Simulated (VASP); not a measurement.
# SbS (P-1) in VASP: single point with PBE

Aim: the single point of SbS with PBE.

Everything below comes from runs of VASP 6.6.1. Logs are shortened: lines on timing, memory, paths and dates and some standing lists are left out, and cuts for length are marked.

## 1. The cell of the first run

The typed cell holds 4 atoms: a = 3.869 Å, b = 5.008 Å, c = 10.362 Å, α = 83.91°, β = 87.94°, γ = 89.42°.

## 2. Single point, PBE

Input file INCAR:

```
PREC = Accurate
ENCUT = 500
EDIFF = 1E-6
ISMEAR = 0
SIGMA = 0.1
LREAL = F
LASPH = T
NELM = 120
ALGO = Normal
ISIF = 2
LWAVE = F
LCHARG = F
GGA = PE
NBANDS = 19
GGA_COMPAT = F
```

Input file KPOINTS:

```
regular mesh
0
Gamma
  4 4 2
```

Input file POSCAR:

```
SbS
1.0
    3.8694400800      0.0000000000      0.0000000000
    0.0508200000      5.0076332100      0.0000000000
    0.3726849900      1.0961060500     10.2975750000
Sb S
2 2
Direct
    0.2690680000      0.8076340000      0.4213060100
    0.7309320000      0.1923660000      0.5786939900
    0.7614899900      0.4245089900      0.3616560100
    0.2385100100      0.5754910100      0.6383439900
```

Potentials or basis: VASP PAW PBE potentials, release 64 (Sb, S).

Run with:

```console
$ cat potpaw_PBE.64/Sb/POTCAR potpaw_PBE.64/S/POTCAR > POTCAR
$ mpirun -np 1 vasp_std > vasp.out
```

OUTCAR:

```text
PREC = Accurate
   ENCUT = 500
   EDIFF = 1E-6
   ISMEAR = 0
   LREAL = F
   LASPH = T
   NELM = 120
   ISIF = 2
   GGA = PE

 ion  position               nearest neighbor table
   1  0.269  0.808  0.421-   4 2.42   3 2.79   3 2.89   2 3.24   2 3.32
   2  0.731  0.192  0.579-   3 2.42   4 2.79   4 2.89   1 3.24   1 3.32
   3  0.761  0.425  0.362-   2 2.42   1 2.79   1 2.89
   4  0.239  0.575  0.638-   1 2.42   2 2.79   2 2.89

  LATTYP: Found a triclinic cell.
 ALAT       =    11.9781067081
 B/A-ratio  =     0.4180870315
 C/A-ratio  =     0.3230427124
 COS(alpha) =     0.0101479843
 COS(beta)  =     0.0353565885
 COS(gamma) =     0.5099071862

  Lattice vectors:

 A1 = (  -0.4235049900,  -6.1037392600, -10.2975750000)
 A2 = (  -0.0508200000,  -5.0076332100,   0.0000000000)
 A3 = (  -3.8694400800,   0.0000000000,   0.0000000000)

Analysis of symmetry for initial positions (statically):
=====================================================================
 Subroutine PRICEL returns:
 Original cell was already a primitive cell.

 Routine SETGRP: Setting up the symmetry group for a
 triclinic supercell.

 Subroutine GETGRP returns: Found  2 space group operations
 (whereof  2 operations were pure point group operations)
 out of a pool of  2 trial point group operations.

The static configuration has the point symmetry S_2 .

Analysis of symmetry for dynamics (positions and initial velocities):
=====================================================================
 Subroutine PRICEL returns:
 Original cell was already a primitive cell.

 Routine SETGRP: Setting up the symmetry group for a
 triclinic supercell.

 Subroutine GETGRP returns: Found  2 space group operations
 (whereof  2 operations were pure point group operations)
 out of a pool of  2 trial point group operations.

The dynamic configuration has the point symmetry S_2 .

 Subroutine INISYM returns: Found  2 space group operations
 (whereof  2 operations are pure point group operations),
 and found     1 'primitive' translations

----------------------------------------------------------------------------------------

                                     Primitive cell

  volume of cell :     199.5334

  direct lattice vectors                    reciprocal lattice vectors
     3.869440080  0.000000000  0.000000000     0.258435324 -0.002622733 -0.009073998
     0.050820000  5.007633210  0.000000000     0.000000000  0.199695137 -0.021256174
     0.372684990  1.096106050 10.297575000     0.000000000  0.000000000  0.097110242

  length of vectors
     3.869440080  5.007891077 10.362451132     0.258607874  0.200823237  0.097110242

  position of ions in fractional coordinates (direct lattice)
     0.269068000  0.807634000  0.421306010
     0.730932000  0.192366000  0.578693990
     0.761489990  0.424508990  0.361656010
     0.238510010  0.575491010  0.638343990

  ion indices of the primitive-cell ions
   primitive index   ion index
                 1           1
                 2           2
                 3           3
                 4           4

----------------------------------------------------------------------------------------

 KPOINTS: regular mesh

Automatic generation of k-mesh.
 Grid dimensions read from file:
 generate k-points for:    4    4    2

 Generating k-lattice:

  Cartesian coordinates                     Fractional coordinates (reciprocal lattice)
     0.064608831 -0.000655683 -0.002268499     0.250000000 -0.000000000 -0.000000000
     0.000000000  0.049923784 -0.005314044     0.000000000  0.250000000  0.000000000
     0.000000000  0.000000000  0.048555121     0.000000000  0.000000000  0.500000000

  Length of vectors
     0.064651969  0.050205809  0.048555121

  Shift w.r.t. Gamma in fractional coordinates (k-lattice)
     0.000000000  0.000000000  0.000000000

 Subroutine IBZKPT returns following result:
 ===========================================

 Found     20 irreducible k-points:

 Following reciprocal coordinates:
            Coordinates               Weight
  0.000000  0.000000  0.000000      1.000000
  0.250000  0.000000  0.000000      2.000000
  0.500000  0.000000  0.000000      1.000000
  0.000000  0.250000 -0.000000      2.000000
  0.250000  0.250000 -0.000000      2.000000
  0.500000  0.250000 -0.000000      2.000000
[... 12 lines left out ...]
  0.250000  0.500000  0.500000      2.000000
  0.500000  0.500000  0.500000      1.000000
   k-points           NKPTS =     20   k-points in BZ     NKDIM =     20   number of bands    NBANDS=     19
   number of dos      NEDOS =    301   number of ions     NIONS =      4
   total plane-waves  NPLWV =  89600
   dimension x,y,z NGX =    28 NGY =   40 NGZ =   80
   dimension x,y,z NGXF=    56 NGYF=   80 NGZF=  160
   ions per type =               2   2
   NGX,Y,Z   is equivalent  to a cutoff of  12.03, 13.28, 12.83 a.u.
   NGXF,Y,Z  is equivalent  to a cutoff of  24.06, 26.56, 25.67 a.u.
 SYSTEM =  unknown system
   PREC   = accura    normal or accurate (medium, high low for compatibility)
   ISTART =      0    job   : 0-new  1-cont  2-samecut
   ICHARG =      2    charge: 1-file 2-atom 10-const
   ISPIN  =      1    spin polarized calculation?
   LNONCOLLINEAR =      F non collinear calculations
   LSORBIT =      F    spin-orbit coupling
   LASPH  =      T    aspherical Exc in radial PAW
   ENCUT  =  500.0 eV  36.75 Ry    6.06 a.u.   7.05  9.13 18.89*2*pi/ulx,y,z
   NELM   =    120;   NELMIN=  2; NELMDL= -5     # of ELM steps
   EDIFF  = 0.1E-05   stopping-criterion for ELM
   LREAL  =      F    real-space projection
   EDIFFG = 0.1E-04   stopping-criterion for IOM
   NSW    =      0    number of steps for IOM
   IBRION =     -1    ionic relax: 0-MD 1-quasi-New 2-CG
   NFREE  =      0    steps in history (QN), initial steepest desc. (CG)
   ISIF   =      2    stress and relaxation
   ISYM   =      2    0-nonsym 1-usesym 2-fastsym
   POTIM  = 0.5000    time-step for ionic-motion
   TEBEG  =    0.0;   TEEND  =   0.0 temperature during run
   PSTRESS=    0.0 pullay stress
   NELECT =      22.0000    total number of electrons
   NUPDOWN=      -1.0000    fix difference up-down
   EMIN   =  10.00;   EMAX   =-10.00  energy-range for DOS
   EFERMI =   0.00;   METHOD = LEGACY
   ISMEAR =     0;   SIGMA  =   0.10  broadening in eV -4-tet -1-fermi 0-gaus
   EFERMI_NEDOS =   21; number of points for ismear=-14 and -15
   IALGO  =     38    algorithm
   IMIX   =      4    mixing-type and parameters
     AMIX     =   0.40;   BMIX     =  1.00
     AMIX_MAG =   1.60;   BMIX_MAG =  1.00
  volume/ion in A,a.u.               =      49.88       336.63
  Fermi-wavevector in a.u.,A,eV,Ry     =   0.785014  1.483461  8.384541  0.616246
  Thomas-Fermi vector in A             =   1.889263
   LORBIT       =      0    0 simple, 1 ext, 2 COOP (PROOUT), +10 PAW based schemes
   GGA     = PE    functional components
   LHFCALC =     F    Hartree Fock is set to
   AEXX    =    0.0000 exact exchange contribution
   IVDW    =     0    specifies the selected vdW correction
   LEPSILON=     F    determine dielectric tensor
   LRPA    =     F    only Hartree local field effects (RPA)
 non-spin polarized calculation
 Gauss-broadening in eV      SIGMA  =   0.10
  energy-cutoff  :      500.00
  volume of cell :      199.53
 maximum number of plane-waves:      5100
   NGX = 15   NGY = 19   NGZ = 37

 number of electron      22.0000002 magnetization

 Free energy of the ion-electron system (eV)
  ---------------------------------------------------
  ext. energy  EPLUGINS =         0.00000000
  ---------------------------------------------------
  free energy    TOTEN  =       -16.66199039 eV

  energy without entropy =      -16.65439287  energy(sigma->0) =      -16.65819163

 E-fermi :   0.9009     XC(G=0):  -5.7904

 val. band max:        0.9008337857   @ k =   0.0000   0.2500  -0.0000
 cond. band min:       0.9047093322   @ k =   0.0000   0.2500   0.5000
 fundamental gap:      0.0038755465
 Fermi energy:         0.9009423866

 k-point     1 :       0.0000    0.0000    0.0000
  band No.  band energies     occupation
      1     -13.4451      2.00000
      2     -11.7096      2.00000
      3      -7.9494      2.00000
      4      -7.5527      2.00000
      5      -3.6234      2.00000
      6      -3.3230      2.00000
[... 11 lines left out ...]
     18       4.8684      0.00000
     19       7.2309      0.00000

 k-point     2 :       0.2500    0.0000    0.0000
  band No.  band energies     occupation
      1     -13.0679      2.00000
      2     -11.7172      2.00000
      3      -7.9892      2.00000
      4      -7.5499      2.00000
      5      -3.4414      2.00000
      6      -3.2958      2.00000
[... 11 lines left out ...]
     18       6.6246      0.00000
     19       6.9834      0.00000

 k-point     3 :       0.5000    0.0000    0.0000
  band No.  band energies     occupation
      1     -12.2854      2.00000
      2     -12.1319      2.00000
      3      -7.8798      2.00000
      4      -7.8313      2.00000
      5      -3.2117      2.00000
      6      -3.1972      2.00000
[... 11 lines left out ...]
     18       6.3726      0.00000
     19       7.1908      0.00000

 k-point     4 :       0.0000    0.2500   -0.0000
  band No.  band energies     occupation
      1     -13.2795      2.00000
      2     -11.7327      2.00000
      3      -9.0594      2.00000
      4      -6.8394      2.00000
      5      -3.7476      2.00000
      6      -2.8821      2.00000
[... 319 lines left out ...]
     18       6.1612      0.00000
     19       7.0265      0.00000

 k-point    19 :       0.2500    0.5000    0.5000
  band No.  band energies     occupation
      1     -12.7513      2.00000
      2     -11.7923      2.00000
      3      -9.1045      2.00000
      4      -6.8308      2.00000
      5      -3.9298      2.00000
      6      -3.7546      2.00000
[... 11 lines left out ...]
     18       6.3595      0.00000
     19       7.5597      0.00000

 k-point    20 :       0.5000    0.5000    0.5000
  band No.  band energies     occupation
      1     -12.1621      2.00000
      2     -12.0324      2.00000
      3      -7.9168      2.00000
      4      -7.6516      2.00000
      5      -4.7404      2.00000
      6      -4.7007      2.00000
[... 11 lines left out ...]
     18       6.5017      0.00000
     19       7.8745      0.00000

------------------------ aborting loop because EDIFF is reached ----------------------------------------

  FORCE on cell =-STRESS in cart. coord.  units (eV):
  Direction    XX          YY          ZZ          XY          YZ          ZX
  --------------------------------------------------------------------------------------
  -------------------------------------------------------------------------------------
  Total       -0.7635199      0.6208554     -0.2511310     -0.3036016     -0.2292354      0.0163065
  in kB       -6.1307746      4.9852329     -2.0164868     -2.4378051     -1.8406729      0.1309348
  external PRESSURE =      -1.0540095 kB  Pullay stress =       0.0000000 kB

 VOLUME and BASIS-vectors are now :
 -----------------------------------------------------------------------------
  energy-cutoff  :      500.00
  volume of cell :      199.53
      direct lattice vectors                 reciprocal lattice vectors
     3.869440080  0.000000000  0.000000000     0.258435324 -0.002622733 -0.009073998
     0.050820000  5.007633210  0.000000000     0.000000000  0.199695137 -0.021256174
     0.372684990  1.096106050 10.297575000     0.000000000  0.000000000  0.097110242

 POSITION                                       TOTAL-FORCE (eV/Angst)
 -----------------------------------------------------------------------------------
      1.23920      4.50613      4.33843        -0.066399      0.059131      0.094683
      3.05374      1.59761      5.95914         0.066399     -0.059131     -0.094683
      3.10290      2.52220      3.72418         0.031869      0.046400      0.026444
      1.19005      3.58154      6.57340        -0.031869     -0.046400     -0.026444
 -----------------------------------------------------------------------------------
    total drift:                               -0.000000     -0.000000     -0.000000

  FREE ENERGIE OF THE ION-ELECTRON SYSTEM (eV)
  ---------------------------------------------------
  free  energy   TOTEN  =       -16.6619903896 eV

  energy  without entropy=      -16.6543928743  energy(sigma->0) =      -16.65819163
```

Run time: 1.7 min. Hardware: 1 thread of Intel Xeon 8481C, shared host; peak memory 0.3 GiB.

What came out:

- Free energy: -16.6620 eV
- Pressure: -0.1 GPa
- Largest force: 0.130 eV/Å
- Band gap on the k mesh: zero (bands 11 and 12 overlap by 2.52 eV)

Forces on the atoms (eV/Å):
```
Sb  -0.066  0.059  0.095
Sb   0.066 -0.059 -0.095
S    0.032  0.046  0.026
S   -0.032 -0.046 -0.026
```

Levels at points of the mesh, in eV from the Fermi level:
```tsv
k point	band 9	band 10	band 11	band 12	band 13	band 14
(0.00, 0.00, 0.00)	-2.16	-1.65	1.13	1.88	2.28	2.34
(0.50, 0.00, 0.00)	-2.87	-2.68	-1.46	-1.37	1.85	2.02
(0.00, 0.50, 0.00)	-1.84	-1.51	-0.69	0.15	1.33	1.75
(0.50, 0.50, 0.00)	-2.81	-2.75	1.11	1.31	2.47	2.52
(0.00, 0.00, 0.50)	-2.17	-1.65	1.15	1.74	2.29	2.34
(0.50, 0.00, 0.50)	-2.87	-2.68	-1.46	-1.37	1.85	2.01
(0.00, 0.50, 0.50)	-1.84	-1.51	-0.69	0.15	1.35	1.77
(0.50, 0.50, 0.50)	-2.81	-2.75	1.11	1.31	2.47	2.52
```

Caveat: the k points lie up to 0.41 Å⁻¹ apart, too coarse for converged energies and pressures of a metal; spin-orbit coupling is left out, which moves the levels of the heavy elements.
